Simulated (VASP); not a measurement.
# InP3 (R-3m) in VASP: notebook, part 2 of 2

VASP 6.6.1. The steps go on from the part before.

### 3 Single point, r2SCAN

The input, POSCAR:

```
InP3
1.0
    3.7415560490      2.1601883921      3.3691761722
   -3.7415560490      2.1601883921      3.3691761722
    0.0000000000     -4.3203767842      3.3691761722
In P
2 6
Direct
    0.2702664727      0.2702664727      0.2702664727
    0.7297335273      0.7297335273      0.7297335273
    0.7982906188      0.2446845573      0.7982906188
    0.7982906188      0.7982906188      0.2446845573
    0.2446845573      0.7982906188      0.7982906188
    0.2017093812      0.7553154427      0.2017093812
    0.7553154427      0.2017093812      0.2017093812
    0.2017093812      0.2017093812      0.7553154427
```

The input, INCAR.step1:

```
PREC = Accurate
ENCUT = 550
ISMEAR = 0
SIGMA = 0.1
LREAL = False
LASPH = True
NELM = 120
NBANDS = 38
GGA = PE
ALGO = Normal
EDIFF = 1E-5
LWAVE = True
LCHARG = False
GGA_COMPAT = False
```

The input, INCAR.step2:

```
PREC = Accurate
ENCUT = 550
EDIFF = 1E-6
ISMEAR = 0
SIGMA = 0.1
LREAL = False
LASPH = True
NELM = 120
ALGO = Normal
ISIF = 2
LWAVE = False
LCHARG = False
METAGGA = R2SCAN
LMIXTAU = True
NBANDS = 38
ISTART = 1
GGA_COMPAT = False
```

The input, KPOINTS:

```
regular mesh
0
Gamma
  6 6 6
```

Potentials or basis: VASP PAW PBE potentials, release 64 (In_d, P).

Started as:

```sh
$ cat potpaw_PBE.64/In_d/POTCAR potpaw_PBE.64/P/POTCAR > POTCAR
$ cp INCAR.step1 INCAR
$ mpirun -np 1 vasp_std > vasp.out
$ cp INCAR.step2 INCAR
$ mpirun -np 1 vasp_std > vasp.out
```

OUTCAR:

```text
PREC = Accurate
   ENCUT = 550
   EDIFF = 1E-6
   ISMEAR = 0
   LREAL = False
   LASPH = True
   NELM = 120
   ISIF = 2
   METAGGA = R2SCAN
   ISTART = 1

 ion  position               nearest neighbor table
   1  0.270  0.270  0.270-   6 2.66   7 2.66   8 2.66   6 2.92   7 2.92   8 2.92
   2  0.730  0.730  0.730-   3 2.66   5 2.66   4 2.66   3 2.92   5 2.92   4 2.92
   3  0.798  0.245  0.798-   8 2.21   7 2.21   2 2.66   2 2.92
   4  0.798  0.798  0.245-   6 2.21   7 2.21   2 2.66   2 2.92
   5  0.245  0.798  0.798-   8 2.21   6 2.21   2 2.66   2 2.92
   6  0.202  0.755  0.202-   4 2.21   5 2.21   1 2.66   1 2.92
   7  0.755  0.202  0.202-   4 2.21   3 2.21   1 2.66   1 2.92
   8  0.202  0.202  0.755-   3 2.21   5 2.21   1 2.66   1 2.92

  LATTYP: Found a trigonal (rhomboedric) cell.
 ALAT       =     5.4787775677
 COS(alpha) =     0.0672458959

  Lattice vectors:

 A1 = (   3.7415560490,   2.1601883921,   3.3691761722)
 A2 = (  -3.7415560490,   2.1601883921,   3.3691761722)
 A3 = (   0.0000000000,  -4.3203767842,   3.3691761722)

Analysis of symmetry for initial positions (statically):
=====================================================================
 Subroutine PRICEL returns:
 Original cell was already a primitive cell.

 Routine SETGRP: Setting up the symmetry group for a
 trigonal (rhombohedral) supercell.

 Subroutine GETGRP returns: Found 12 space group operations
 (whereof 12 operations were pure point group operations)
 out of a pool of 12 trial point group operations.

The static configuration has the point symmetry D_3d.

[... 140 lines left out ...]
   EFERMI_NEDOS =   21; number of points for ismear=-14 and -15
   IALGO  =     38    algorithm
   IMIX   =      4    mixing-type and parameters
     AMIX     =   0.40;   BMIX     =  1.00
     AMIX_MAG =   1.60;   BMIX_MAG =  1.00
  volume/ion in A,a.u.               =      20.42       137.82
  Fermi-wavevector in a.u.,A,eV,Ry     =   1.145683  2.165027 17.858872  1.312590
  Thomas-Fermi vector in A             =   2.282371
   LORBIT       =      0    0 simple, 1 ext, 2 COOP (PROOUT), +10 PAW based schemes
   METAGGA = R2SCAN    functional components
   LHFCALC =     F    Hartree Fock is set to
   AEXX    =    0.0000 exact exchange contribution
   IVDW    =     0    specifies the selected vdW correction
   LEPSILON=     F    determine dielectric tensor
   LRPA    =     F    only Hartree local field effects (RPA)
 non-spin polarized calculation
 Gauss-broadening in eV      SIGMA  =   0.10
  energy-cutoff  :      550.00
  volume of cell :      163.39
 maximum number of plane-waves:      4819
 NGX is ok and might be reduce to    42

 number of electron      56.0000015 magnetization

 Free energy of the ion-electron system (eV)
  ---------------------------------------------------
  ext. energy  EPLUGINS =         0.00000000
  ---------------------------------------------------
  free energy    TOTEN  =      -100.15940306 eV

  energy without entropy =     -100.15116521  energy(sigma->0) =     -100.15528413

 E-fermi :   6.2902     XC(G=0): -10.5600

 val. band max:        6.2902220975   @ k =   0.5000   0.5000   0.1667
 cond. band min:       6.3448083736   @ k =   0.5000   0.5000   0.3333
 fundamental gap:      0.0545862761
 Fermi energy:         6.2902350450

 k-point     1 :       0.0000    0.0000    0.0000
  band No.  band energies     occupation
      1      -8.7078      2.00000
      2      -8.7078      2.00000
      3      -8.5748      2.00000
      4      -8.5748      2.00000
      5      -8.4797      2.00000
      6      -8.4672      2.00000
[... 973 lines left out ...]
     37      11.2797      0.00000
     38      11.4574      0.00000

 [... further k-points ...]

------------------------ aborting loop because EDIFF is reached ----------------------------------------

  FORCE on cell =-STRESS in cart. coord.  units (eV):
  Direction    XX          YY          ZZ          XY          YZ          ZX
  --------------------------------------------------------------------------------------
  -------------------------------------------------------------------------------------
  Total       -0.4120100     -0.4120100     -0.2742201      0.0000000      0.0000000      0.0000000
  in kB       -4.0401681     -4.0401681     -2.6890012      0.0000000      0.0000000      0.0000000
  external PRESSURE =      -3.5897791 kB  Pullay stress =       0.0000000 kB

 VOLUME and BASIS-vectors are now :
 -----------------------------------------------------------------------------
  energy-cutoff  :      550.00
  volume of cell :      163.39
      direct lattice vectors                 reciprocal lattice vectors
     3.741556049  2.160188392  3.369176172     0.133634240  0.077153765  0.098936154
    -3.741556049  2.160188392  3.369176172    -0.133634240  0.077153765  0.098936154
     0.000000000 -4.320376784  3.369176172     0.000000000 -0.154307529  0.098936154

 POSITION                                       TOTAL-FORCE (eV/Angst)
 -----------------------------------------------------------------------------------
      0.00000      0.00000      2.73173         0.000000     -0.000000      0.016141
      0.00000      0.00000      7.37580         0.000000     -0.000000     -0.016141
      2.07135     -1.19589      6.20355         0.053786     -0.031054      0.082871
      0.00000      2.39179      6.20355         0.000000      0.062107      0.082871
     -2.07135     -1.19589      6.20355        -0.053786     -0.031054      0.082871
     -2.07135      1.19589      3.90398        -0.053786      0.031054     -0.082871
      2.07135      1.19589      3.90398         0.053786      0.031054     -0.082871
      0.00000     -2.39179      3.90398         0.000000     -0.062107     -0.082871
 -----------------------------------------------------------------------------------
    total drift:                                0.000000     -0.000000      0.000000

  FREE ENERGIE OF THE ION-ELECTRON SYSTEM (eV)
  ---------------------------------------------------
  free  energy   TOTEN  =      -100.1594030555 eV

  energy  without entropy=     -100.1511652111  energy(sigma->0) =     -100.15528413
```

OSZICAR.step1:

```text
N       E                     dE             d eps       ncg     rms          rms(c)
DAV:   1     0.489704858371E+03    0.48970E+03   -0.25112E+04  2432   0.162E+03
DAV:   2     0.304660870986E+02   -0.45924E+03   -0.44057E+03  2440   0.407E+02
DAV:   3    -0.349307661731E+02   -0.65397E+02   -0.63293E+02  3000   0.152E+02
DAV:   4    -0.386644398648E+02   -0.37337E+01   -0.36982E+01  3138   0.340E+01
DAV:   5    -0.388134805508E+02   -0.14904E+00   -0.14890E+00  3646   0.736E+00    0.126E+01
DAV:   6    -0.380980349182E+02    0.71545E+00   -0.14589E+00  3538   0.158E+01    0.740E+00
DAV:   7    -0.380519853702E+02    0.46050E-01   -0.65050E-01  3656   0.508E+00    0.193E+00
DAV:   8    -0.380486862981E+02    0.32991E-02   -0.89501E-02  3482   0.264E+00    0.112E+00
DAV:   9    -0.380495711346E+02   -0.88484E-03   -0.78903E-03  3358   0.520E-01    0.361E-01
DAV:  10    -0.380495375499E+02    0.33585E-04   -0.61343E-04  3968   0.173E-01    0.188E-01
DAV:  11    -0.380496216613E+02   -0.84111E-04   -0.14398E-04  2874   0.624E-02    0.952E-02
DAV:  12    -0.380496214820E+02    0.17936E-06   -0.27635E-05  2276   0.493E-02
   1 F= -.38049621E+02 E0= -.38046725E+02  d E =-.579256E-02
```

Wall time 9.4 min (1 thread of Oxide Virtual Turin-like, shared host); peak memory 0.35 GiB.

Results:

```
Free energy            : -100.1594 eV
Pressure               : -0.4 GPa
Largest force          : 0.104 eV/Å
Band gap on the k mesh : zero (bands 28 and 29 overlap by 0.33 eV)
```

Forces on the atoms (eV/Å):
```
In   0.000  0.000  0.016
In   0.000  0.000 -0.016
P    0.054 -0.031  0.083
P    0.000  0.062  0.083
P   -0.054 -0.031  0.083
P   -0.054  0.031 -0.083
P    0.054  0.031 -0.083
P    0.000 -0.062 -0.083
```

Caveat: semilocal functionals underestimate gaps, and a narrow one can read as zero; the PAW data sets were made with another functional, which shifts forces and pressure a little; spin-orbit coupling is left out, which moves the levels of the heavy elements.

The gap in the log of VASP goes by the Fermi energy; the results here count the filled bands.